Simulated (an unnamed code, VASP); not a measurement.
One calculation of Y, two programs

```
Y
1.0
     0.00000    2.53146    2.53146
     2.53146    0.00000    2.53146
     2.53146    2.53146    0.00000
Y
1
Direct
  0.50000 0.50000 0.50000
```

Alike in both runs: functional PBE; k mesh 14 × 14 × 14; occupations gaussian, width 0.1 eV; no spin polarisation.

The unnamed code relaxed the structure, and its values are those at the end. VASP's run is a single point on that final structure, the one shown.

|  | VASP | unnamed code |
| --- | --- | --- |
| version | VASP 6.6.1 | unnamed code |
| potentials or method | VASP PAW PBE potentials, release 64 (Y_sv) | scalar-relativistic, plane waves, PAW |
| plane-wave cutoff (eV) | 500 | 420 |
| valence electrons in the cell | 11 | 11 |

|  | VASP | unnamed code | unnamed code less VASP |
| --- | --- | --- | --- |
| gap on the k mesh at the Fermi level (eV) | none | none | - |
| pressure (GPa) | -0.1 | 0.0 | +0.14 |

A gap of «none» marks a metal or a gap that the smearing closes. The functional is the same, so the differences come from potentials, cutoffs and numerics.
